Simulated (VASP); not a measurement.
# ScAl (P1) in VASP: a series of runs

Runs on ScAl. Level: PBEsol. Tasks: single point.

Program: VASP 6.6.1. These are calculated values, not measurements. Logs are shortened: lines on timing, memory, paths and dates and some standing lists are left out, and cuts for length are marked.

**1. The cell of the first run**

The typed cell holds 16 atoms: a = 6.873 Å, b = 6.873 Å, c = 6.873 Å, α = 90.00°, β = 90.00°, γ = 90.00°.

**2. Single point, PBEsol**

INCAR

```
  ALGO = Normal
  EDIFF = 1E-6
  ENCUT = 520
  GGA = PS
  ISIF = 2
  ISMEAR = -1
  LASPH = T
  LCHARG = T
  LELF = T
  LREAL = Auto
  LVHAR = T
  LWAVE = F
  NBANDS = 70
  NELM = 60
  PREC = Accurate
  SIGMA = 0.1551
```

KPOINTS

```
Automatic mesh
0
Gamma
  2 2 2
  0.5 0.5 0.5
```

POSCAR

```
ScAl
1.0
    6.8729020517      0.0000000000      0.0000000000
    0.0000000000      0.0000000000     -6.8729020517
    0.0000000000      6.8729020517      0.0000000000
Sc Al
8 8
Direct
    0.3094510854      0.2372188615      0.2449707543
    0.2498617014      0.7641879603      0.2474878861
    0.2158795497      0.2562677289      0.7427996153
    0.2332564887      0.6732045598      0.7436355067
    0.7294810783      0.2298569059      0.2648808300
    0.7287415072      0.8022603783      0.2452941985
    0.7569159230      0.2737436073      0.7600255264
    0.7727492637      0.7506050517      0.7476130114
   -0.0163558274      0.4802562259      0.0615969785
    0.0166653037      0.0062867184      0.0150857672
   -0.0381684473      0.5088601545      0.4626077858
    0.0197625398      0.0144128345      0.4864387670
    0.5480321081      0.5169237061      0.0191555182
    0.4527330634     -0.0196134033     -0.0720804685
    0.5468321783      0.5225408384      0.4963494277
    0.4766030383     -0.0085818188      0.5363322469
```

Potentials or basis: VASP PAW PBE potentials, release 64 (Sc_sv, Al).

The run is started by

```bash
$ cat potpaw_PBE.64/Sc_sv/POTCAR potpaw_PBE.64/Al/POTCAR > POTCAR
$ mpirun -np 1 vasp_std > vasp.out
```

OUTCAR:

```text
EDIFF = 1E-6
   ENCUT = 520
   GGA = PS
   ISIF = 2
   ISMEAR = -1
   LASPH = T
   LREAL = Auto
   NELM = 60
   PREC = Accurate

 ion  position               nearest neighbor table
   1  0.309  0.237  0.245-  16 2.86   5 2.89  13 2.97  14 2.97  12 3.01  10 3.01   9 3.06  15 3.08
                             2 3.28  11 3.38
   2  0.250  0.764  0.247-  10 2.81  12 2.86   9 2.96  16 2.97  14 3.00  11 3.03  13 3.09  15 3.14
                             1 3.28   6 3.30
   3  0.216  0.256  0.743-  12 2.77  14 2.80   4 2.87  10 2.89  16 2.92   9 3.12  11 3.13   7 3.16
                            15 3.38
   4  0.233  0.673  0.744-   3 2.87  14 2.89  11 2.91  15 2.93  13 3.07   9 3.08  16 3.10   8 3.21
                            12 3.28  10 3.31
   5  0.729  0.230  0.265-   9 2.82  11 2.84  15 2.86  13 2.88   1 2.89  12 2.91   6 2.94  16 3.03
                            10 3.03   7 3.42
   6  0.729  0.802  0.245-  13 2.79  15 2.87  10 2.90   5 2.94  16 2.95  11 2.98  12 2.98   9 3.09
                            14 3.14   2 3.30
   7  0.757  0.274  0.760-  13 2.83  15 2.88   9 2.96  11 2.96  10 3.10  14 3.13  16 3.14  12 3.16
                             3 3.16   8 3.28   5 3.42
   8  0.773  0.751  0.748-  15 2.80  11 2.88  13 2.91  14 2.98  16 3.00  10 3.05  12 3.06   9 3.20
                             4 3.21   7 3.28
   9  0.984  0.480  0.062-  11 2.77   5 2.82   7 2.96   2 2.96  13 3.02   1 3.06   4 3.08   6 3.09
                             3 3.12   8 3.20  10 3.28
  10  0.017  0.006  0.015-   2 2.81   3 2.89   6 2.90   1 3.01   5 3.03   8 3.05  14 3.06   7 3.10
                            12 3.24   9 3.28   4 3.31
  11  0.962  0.509  0.463-   9 2.77   5 2.84  15 2.86   8 2.88   4 2.91   7 2.96   6 2.98   2 3.03
                             3 3.13   1 3.38
  12  0.020  0.014  0.486-   3 2.77   2 2.86   5 2.91   6 2.98   1 3.01   8 3.06   7 3.16  16 3.16
                            10 3.24   4 3.28
  13  0.548  0.517  0.019-   6 2.79   7 2.83   5 2.88   8 2.91   1 2.97   9 3.02   4 3.07   2 3.09
                            15 3.28  14 3.31
  14  0.453  0.980  0.928-  16 2.70   3 2.80   4 2.89   1 2.97   8 2.98   2 3.00  10 3.06   7 3.13
                             6 3.14  13 3.31
  15  0.547  0.523  0.496-   8 2.80   5 2.86  11 2.86   6 2.87   7 2.88   4 2.93   1 3.08   2 3.14
                            16 3.27  13 3.28   3 3.38
  16  0.477  0.991  0.536-  14 2.70   1 2.86   3 2.92   6 2.95   2 2.97   8 3.00   5 3.03   4 3.10
                             7 3.14  12 3.16  15 3.27

  LATTYP: Found a simple cubic cell.
 ALAT       =     6.8729020517

  Lattice vectors:

 A1 = (   6.8729020517,   0.0000000000,   0.0000000000)
 A2 = (   0.0000000000,   0.0000000000,  -6.8729020517)
 A3 = (   0.0000000000,   6.8729020517,   0.0000000000)

Analysis of symmetry for initial positions (statically):
=====================================================================
 Subroutine PRICEL returns:
 Original cell was already a primitive cell.

 Routine SETGRP: Setting up the symmetry group for a
 simple cubic supercell.

 Subroutine GETGRP returns: Found  1 space group operations
 (whereof  1 operations were pure point group operations)
 out of a pool of 48 trial point group operations.

The static configuration has the point symmetry C_1 .

Analysis of symmetry for dynamics (positions and initial velocities):
=====================================================================
 Subroutine PRICEL returns:
 Original cell was already a primitive cell.

 Routine SETGRP: Setting up the symmetry group for a
 simple cubic supercell.

 Subroutine GETGRP returns: Found  1 space group operations
 (whereof  1 operations were pure point group operations)
 out of a pool of 48 trial point group operations.

The dynamic configuration has the point symmetry C_1 .

 Subroutine INISYM returns: Found  1 space group operations
 (whereof  1 operations are pure point group operations),
 and found     1 'primitive' translations

----------------------------------------------------------------------------------------

                                     Primitive cell

  volume of cell :     324.6538

  direct lattice vectors                    reciprocal lattice vectors
     6.872902052  0.000000000  0.000000000     0.145498945  0.000000000  0.000000000
     0.000000000  0.000000000 -6.872902052     0.000000000  0.000000000 -0.145498945
     0.000000000  6.872902052  0.000000000     0.000000000  0.145498945  0.000000000

  length of vectors
     6.872902052  6.872902052  6.872902052     0.145498945  0.145498945  0.145498945

  position of ions in fractional coordinates (direct lattice)
     0.309451085  0.237218861  0.244970754
     0.249861701  0.764187960  0.247487886
     0.215879550  0.256267729  0.742799615
     0.233256489  0.673204560  0.743635507
     0.729481078  0.229856906  0.264880830
     0.728741507  0.802260378  0.245294198
[... 8 lines left out ...]
     0.546832178  0.522540838  0.496349428
     0.476603038  0.991418181  0.536332247

  ion indices of the primitive-cell ions
   primitive index   ion index
                 1           1
                 2           2
                 3           3
                 4           4
                 5           5
                 6           6
[... 8 lines left out ...]
                15          15
                16          16

----------------------------------------------------------------------------------------

 KPOINTS: Automatic mesh

Automatic generation of k-mesh.
 Grid dimensions read from file:
 generate k-points for:    2    2    2

 Generating k-lattice:

  Cartesian coordinates                     Fractional coordinates (reciprocal lattice)
     0.072749473  0.000000000  0.000000000     0.500000000  0.000000000  0.000000000
     0.000000000  0.000000000 -0.072749473     0.000000000  0.500000000  0.000000000
     0.000000000  0.072749473  0.000000000     0.000000000  0.000000000  0.500000000

  Length of vectors
     0.072749473  0.072749473  0.072749473

  Shift w.r.t. Gamma in fractional coordinates (k-lattice)
     0.500000000  0.500000000  0.500000000

 Subroutine IBZKPT returns following result:
 ===========================================

 Found      4 irreducible k-points:

 Following reciprocal coordinates:
            Coordinates               Weight
  0.250000  0.250000  0.250000      2.000000
 -0.250000  0.250000  0.250000      2.000000
 -0.250000 -0.250000  0.250000      2.000000
  0.250000 -0.250000  0.250000      2.000000
   k-points           NKPTS =      4   k-points in BZ     NKDIM =      4   number of bands    NBANDS=     70
   number of dos      NEDOS =    301   number of ions     NIONS =     16
   total plane-waves  NPLWV = 157464
   dimension x,y,z NGX =    54 NGY =   54 NGZ =   54
   dimension x,y,z NGXF=   108 NGYF=  108 NGZF=  108
   ions per type =               8   8
   NGX,Y,Z   is equivalent  to a cutoff of  13.06, 13.06, 13.06 a.u.
   NGXF,Y,Z  is equivalent  to a cutoff of  26.12, 26.12, 26.12 a.u.
 SYSTEM =  unknown system
   PREC   = accura    normal or accurate (medium, high low for compatibility)
   ISTART =      0    job   : 0-new  1-cont  2-samecut
   ICHARG =      2    charge: 1-file 2-atom 10-const
   ISPIN  =      1    spin polarized calculation?
   LNONCOLLINEAR =      F non collinear calculations
   LSORBIT =      F    spin-orbit coupling
   LASPH  =      T    aspherical Exc in radial PAW
   ENCUT  =  520.0 eV  38.22 Ry    6.18 a.u.  12.78 12.78 12.78*2*pi/ulx,y,z
   NELM   =     60;   NELMIN=  2; NELMDL= -5     # of ELM steps
   EDIFF  = 0.1E-05   stopping-criterion for ELM
   LREAL  =      T    real-space projection
   EDIFFG = 0.1E-04   stopping-criterion for IOM
   NSW    =      0    number of steps for IOM
   IBRION =     -1    ionic relax: 0-MD 1-quasi-New 2-CG
   NFREE  =      0    steps in history (QN), initial steepest desc. (CG)
   ISIF   =      2    stress and relaxation
   ISYM   =      2    0-nonsym 1-usesym 2-fastsym
   POTIM  = 0.5000    time-step for ionic-motion
   TEBEG  =    0.0;   TEEND  =   0.0 temperature during run
   PSTRESS=    0.0 pullay stress
   NELECT =     112.0000    total number of electrons
   NUPDOWN=      -1.0000    fix difference up-down
   EMIN   =  10.00;   EMAX   =-10.00  energy-range for DOS
   EFERMI =   0.00;   METHOD = LEGACY
   ISMEAR =    -1;   SIGMA  =   0.16  broadening in eV -4-tet -1-fermi 0-gaus
   EFERMI_NEDOS =   21; number of points for ismear=-14 and -15
   IALGO  =     38    algorithm
   IMIX   =      4    mixing-type and parameters
     AMIX     =   0.40;   BMIX     =  1.00
     AMIX_MAG =   1.60;   BMIX_MAG =  1.00
  volume/ion in A,a.u.               =      20.29       136.93
  Fermi-wavevector in a.u.,A,eV,Ry     =   1.148173  2.169732 17.936579  1.318301
  Thomas-Fermi vector in A             =   2.284849
   LORBIT       =      0    0 simple, 1 ext, 2 COOP (PROOUT), +10 PAW based schemes
   GGA     = PS    functional components
   LHFCALC =     F    Hartree Fock is set to
   AEXX    =    0.0000 exact exchange contribution
   IVDW    =     0    specifies the selected vdW correction
   LEPSILON=     F    determine dielectric tensor
   LRPA    =     F    only Hartree local field effects (RPA)
 non-spin polarized calculation
  energy-cutoff  :      520.00
  volume of cell :      324.65
 maximum number of plane-waves:      8742
 NGX is ok and might be reduce to    54
   NGX = 25   NGY = 25   NGZ = 25

 number of electron     111.9999997 magnetization

 Free energy of the ion-electron system (eV)
  ---------------------------------------------------
  ext. energy  EPLUGINS =         0.00000000
  ---------------------------------------------------
  free energy    TOTEN  =       -91.03465028 eV

  energy without entropy =      -89.92093217  energy(sigma->0) =      -90.47779123

 E-fermi :   5.4526     XC(G=0): -10.1507

 val. band max:        5.4220841173   @ k =  -0.2500  -0.2500   0.2500
 cond. band min:       5.4964764349   @ k =   0.2500  -0.2500   0.2500
 fundamental gap:      0.0743923176
 Fermi energy:         5.4525919836

 k-point     1 :       0.2500    0.2500    0.2500
  band No.  band energies     occupation
      1     -43.8840      2.00000
      2     -43.8755      2.00000
      3     -43.8264      2.00000
      4     -43.8190      2.00000
      5     -43.8031      2.00000
      6     -43.7868      2.00000
[... 273 lines left out ...]
     67       6.6360      0.00097
     68       6.7858      0.00037
 [bands above 68 left out]

------------------------ aborting loop because EDIFF is reached ----------------------------------------

  FORCE on cell =-STRESS in cart. coord.  units (eV):
  Direction    XX          YY          ZZ          XY          YZ          ZX
  --------------------------------------------------------------------------------------
  -------------------------------------------------------------------------------------
  Total       -7.8804274     -8.0249530     -3.4996323      1.2131595     -1.2270834     -1.9556188
  in kB      -38.8901746    -39.6034129    -17.2708033      5.9869829     -6.0556976     -9.6510445
  external PRESSURE =     -31.9214636 kB  Pullay stress =       0.0000000 kB

 VOLUME and BASIS-vectors are now :
 -----------------------------------------------------------------------------
  energy-cutoff  :      520.00
  volume of cell :      324.65
      direct lattice vectors                 reciprocal lattice vectors
     6.872902052  0.000000000  0.000000000     0.145498945  0.000000000  0.000000000
     0.000000000  0.000000000 -6.872902052     0.000000000  0.000000000 -0.145498945
     0.000000000  6.872902052  0.000000000     0.000000000  0.145498945  0.000000000

 POSITION                                       TOTAL-FORCE (eV/Angst)
 -----------------------------------------------------------------------------------
      2.12683      1.68366     -1.63038        -1.159019     -0.006873     -0.767431
      1.71728      1.70096     -5.25219         0.459908      0.074192      0.845104
      1.48372      5.10519     -1.76130         0.488949      0.013760     -0.493448
      1.60315      5.11093     -4.62687         0.035468      0.287643     -1.103295
      5.01365      1.82050     -1.57978         0.389726     -0.289883      0.419782
      5.00857      1.68588     -5.51386         0.291143     -0.099289      0.258275
[... 8 lines left out ...]
      3.75832      3.41136     -3.59137        -0.853552     -0.241092      0.225736
      3.27565      3.68616     -6.81392         0.133818      0.127592      0.203220
 -----------------------------------------------------------------------------------
    total drift:                               -0.002657     -0.009767      0.000072

  FREE ENERGIE OF THE ION-ELECTRON SYSTEM (eV)
  ---------------------------------------------------
  free  energy   TOTEN  =       -91.0346502844 eV

  energy  without entropy=      -89.9209321700  energy(sigma->0) =      -90.47779123
```

Run time: 4.3 min. Hardware: 1 thread of Oxide Virtual Turin-like, shared host; peak memory 0.36 GiB.

What came out:

```
Free energy   : -91.0347 eV
Pressure      : -3.2 GPa
Largest force : 1.390 eV/Å
```

Forces on the atoms (eV/Å):
```
Sc  -1.159 -0.007 -0.767
Sc   0.460  0.074  0.845
Sc   0.489  0.014 -0.493
Sc   0.035  0.288 -1.103
Sc   0.390 -0.290  0.420
Sc   0.291 -0.099  0.258
Sc  -0.335 -0.020  1.010
Sc   0.308  0.404 -0.679
Al   0.119 -0.600 -0.364
Al  -0.075 -0.472 -0.206
Al   0.634 -0.084  0.225
Al  -0.271  0.215  0.283
Al  -0.768 -0.187  0.146
Al   0.600  0.877 -0.004
Al  -0.854 -0.241  0.226
Al   0.134  0.128  0.203
```

Caveat: the k points lie up to 0.46 Å⁻¹ apart; the atoms stand as in a frame of molecular dynamics; the PAW data sets were made with another functional, which shifts forces and pressure a little.

**3. Single point, PBEsol**

INCAR

```
ALGO = Normal ; EDIFF = 1E-6
ENCUT = 520 ; GGA = PS
ISIF = 2 ; ISMEAR = -1
LASPH = True ; LCHARG = False
LREAL = Auto ; LWAVE = False
NBANDS = 70 ; NELM = 60
PREC = Accurate ; SIGMA = 0.1551
```

KPOINTS is that of step 2.

POSCAR

```
ScAl
1.0
    6.8729020517      0.0000000000      0.0000000000
    0.0000000000      0.0000000000     -6.8729020517
    0.0000000000      6.8729020517      0.0000000000
Sc Al
8 8
Direct
    0.2535554831      0.2764583266      0.2647021573
    0.2739762601      0.7287496551      0.2526682305
    0.2398388610      0.3013045995      0.7392958552
    0.2237815974      0.7212496210      0.7699986061
    0.7240076990      0.2115873308      0.2374988015
    0.7458152264      0.7917434235      0.2392287839
    0.7332416441      0.2264203663      0.7545680065
    0.8025630161      0.7552441401      0.7433772461
   -0.0337650673      0.5042540944      0.0341429280
    0.0345656025      0.0258241713     -0.0208000927
   -0.0201775027      0.4682627478      0.4483090224
    0.0532582885     -0.0236699139      0.5252335873
    0.5037812228      0.5266031689     -0.0103525410
    0.4847400669      0.0074354326     -0.0286653292
    0.5076084271      0.5103922584      0.4830752679
    0.4753543664     -0.0403584975      0.5668280983
```

Potentials or basis: VASP PAW PBE potentials, release 64 (Sc_sv, Al).

The run is started by

```bash
$ cat potpaw_PBE.64/Sc_sv/POTCAR potpaw_PBE.64/Al/POTCAR > POTCAR
$ mpirun -np 1 vasp_std > vasp.out
```

Wall time 5.3 min (1 thread of Oxide Virtual Turin-like, shared host); peak memory 0.35 GiB.

Results (log left out):

```
Free energy   : -90.6376 eV
Pressure      : -2.6 GPa
Largest force : 1.918 eV/Å
```

Forces on the atoms (eV/Å):
```
Sc   0.609 -0.884  1.590
Sc  -1.101 -0.056 -1.339
Sc   0.194  0.273  0.747
Sc   0.607  0.071  0.374
Sc   0.157  0.578 -0.545
Sc   0.309  0.285  0.462
Sc   0.802 -0.689 -1.068
Sc  -1.517  0.090  0.618
Al   0.097 -0.154  0.605
Al  -0.032  0.684  0.134
Al  -0.957  0.775 -0.981
Al  -0.443 -0.899 -1.112
Al   0.972  0.049  0.531
Al  -0.892  0.191  0.603
Al   1.153  0.793 -0.075
Al   0.042 -1.106 -0.543
```

Stress tensor (GPa, compression positive):
```
-1.96 -0.09 -0.64
-0.09 -4.84  0.49
-0.64  0.49 -1.13
```

Levels at points of the mesh, in eV from the Fermi level:
```tsv
k point	band 52	band 53	band 54	band 55	band 56	band 57	band 58	band 59	band 60	band 61
(0.25, 0.25, 0.25)	-0.61	-0.55	-0.36	-0.19	-0.10	0.10	0.27	0.39	0.46	0.55
```

Caveat: the k points lie up to 0.46 Å⁻¹ apart; the atoms stand as in a frame of molecular dynamics; the PAW data sets were made with another functional, which shifts forces and pressure a little.

**4. Single point, PBEsol**

INCAR

```
SYSTEM = ScAl
PREC = Accurate
ENCUT = 520
EDIFF = 1E-6
ISMEAR = -1
SIGMA = 0.1551
LREAL = Auto
LASPH = .True.
NELM = 60
ALGO = Normal
ISIF = 2
LWAVE = .False.
LCHARG = .False.
GGA = PS
NBANDS = 70
```

KPOINTS is that of step 3.

POSCAR

```
ScAl
1.0
    6.8729020517      0.0000000000      0.0000000000
    0.0000000000      0.0000000000     -6.8729020517
    0.0000000000      6.8729020517      0.0000000000
Sc Al
8 8
Direct
    0.2465335585      0.2508349438      0.2446996898
    0.2227833292      0.7466685778      0.2615646180
    0.2788190470      0.2717747155      0.7518141480
    0.2558665883      0.7543176028      0.7637228001
    0.7373601372      0.2340749203      0.2548512967
    0.7790908352      0.7428575239      0.2502830663
    0.7616741750      0.2313874093      0.7100706460
    0.7186699247      0.7567365228      0.7624649618
   -0.0252559979      0.4543473742     -0.0332680429
   -0.0020323293      0.0078386102      0.0091856394
   -0.0259459539      0.5144294176      0.5487176991
    0.0056778053      0.0352011418      0.4759033339
    0.5467159246      0.4840109716      0.0186379784
    0.4767921870     -0.0029245288      0.0186656232
    0.5421094280      0.5167115686      0.5176039136
    0.4806097883      0.0092927266      0.4454346908
```

The run is started by

```bash
$ cat potpaw_PBE.64/Sc_sv/POTCAR potpaw_PBE.64/Al/POTCAR > POTCAR
$ mpirun -np 1 vasp_std > vasp.out
```

Wall time 3.9 min (1 thread of Oxide Virtual Turin-like, shared host); peak memory 0.35 GiB.

Results (log left out):

```yaml
Free_energy: -90.5471 eV
Pressure: -2.6 GPa
Largest_force: 2.129 eV/Å
```

Forces on the atoms (eV/Å):
```
Sc  -0.211 -0.069 -1.788
Sc   0.586 -0.359  1.155
Sc  -0.047 -0.348  0.580
Sc  -0.395 -0.204 -0.054
Sc   0.739 -0.319 -0.625
Sc  -0.626  0.031 -0.143
Sc  -1.319  1.293  1.059
Sc   0.933  0.230 -1.284
Al   0.224  0.665 -0.875
Al   0.118 -0.722 -0.157
Al   0.835 -0.908  0.027
Al   0.536  0.815  1.220
Al  -0.903 -0.413 -0.340
Al   0.505  0.041  0.024
Al  -1.110 -1.033  0.240
Al   0.137  1.299  0.960
```

Stress tensor (GPa, compression positive):
```
-2.68  0.04 -0.73
 0.04 -3.40 -0.06
-0.73 -0.06 -1.67
```

Levels at points of the mesh, in eV from the Fermi level:
| k point | band 52 | band 53 | band 54 | band 55 | band 56 | band 57 | band 58 | band 59 | band 60 | band 61 |
| --- | --- | --- | --- | --- | --- | --- | --- | --- | --- | --- |
| (0.25, 0.25, 0.25) | -0.66 | -0.60 | -0.28 | -0.18 | -0.12 | 0.17 | 0.26 | 0.38 | 0.50 | 0.57 |

Caveat: the k points lie up to 0.46 Å⁻¹ apart; the atoms stand as in a frame of molecular dynamics; the PAW data sets were made with another functional, which shifts forces and pressure a little.

**5. Summary**

```tsv
cell	pressure (GPa)	largest force (eV/Å)
as given, atomic positions A	-3.2	1.39
as given, atomic positions B	-2.6	1.92
as given, atomic positions C	-2.6	2.13
```

Alike in all rows: task single point; level PBEsol; potentials or basis VASP PAW PBE potentials, release 64 (Sc_sv, Al); no spin polarisation; k mesh 2 × 2 × 2, shifted; cutoff (eV) 520; smearing fermi-dirac 0.1551 eV.

Caveats: all runs use coarse meshes; the atoms stand as in a frame of molecular dynamics; the PAW data sets were made with another functional, which shifts forces and pressure a little.

Absolute energies hang on the potentials; compare differences alone.
